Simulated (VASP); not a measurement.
**P: single point with PBEsol**

P:

```
P
1.0
    -1.69151    2.51517    1.85894
     1.69151   -2.51517    1.85894
     1.69151    2.51517   -1.85894
P
2
Direct
  0.77883 0.05036 0.72886
  0.21276 0.95963 0.25556
```

```yaml
Program: VASP 6.6.1
Task: single point
Functional: PBEsol
Potentials_or_basis: VASP PAW PBE potentials, release 64 (P)
Cutoff: 500 eV
k_mesh: 6 × 6 × 6
Occupations: fermi-dirac, width 0.05 eV
Spin: no spin polarisation
Dipole_correction: no
Further_INCAR_settings: ALGO = Normal; EDIFF = 1e-06; NBANDS = 12
```

```yaml
Pressure: -2.0 GPa
Largest_force: 0.067 eV/Å
Band_gap_on_the_k_mesh: zero (bands 5 and 6 overlap by 1.03 eV)
```

Forces on the atoms (eV/Å):
```
P    0.022 -0.019  0.061
P   -0.022  0.019 -0.061
```

Stress tensor (GPa, compression positive):
```
-1.41  0.00 -0.09
 0.00 -1.51 -2.74
-0.09 -2.74 -3.04
```

Levels at points of the mesh, in eV from the Fermi level:
| k point | band 3 | band 4 | band 5 | band 6 | band 7 | band 8 |
| --- | --- | --- | --- | --- | --- | --- |
| (0.00, 0.00, 0.00) | -2.97 | -2.45 | -2.21 | 1.73 | 2.81 | 3.74 |
| (0.50, 0.00, 0.00) | -2.95 | -2.11 | -0.68 | 0.73 | 0.90 | 1.52 |
| (0.00, 0.50, 0.50) | -2.65 | -2.38 | -1.18 | 0.30 | 0.40 | 2.06 |
| (0.00, 0.50, 0.00) | -6.65 | -5.53 | -4.95 | 0.37 | 6.73 | 7.34 |
| (0.50, 0.00, 0.50) | -6.62 | -5.52 | -4.96 | 0.39 | 6.72 | 7.33 |
| (0.50, 0.50, 0.00) | -3.49 | -2.94 | -0.36 | -0.15 | 0.21 | 0.44 |
| (0.00, 0.00, 0.50) | -3.51 | -2.92 | -0.38 | -0.15 | 0.20 | 0.46 |
| (0.50, 0.50, 0.50) | -7.31 | -5.42 | -4.88 | 0.35 | 6.63 | 8.19 |

It took 25 s on 1 thread of Intel Xeon 8481C, with other jobs on the host, peak memory 0.17 GiB.

Caveat: the k points lie up to 0.37 Å⁻¹ apart, too coarse for converged energies and pressures of a metal; the PAW data sets were made with another functional, which shifts forces and pressure a little.
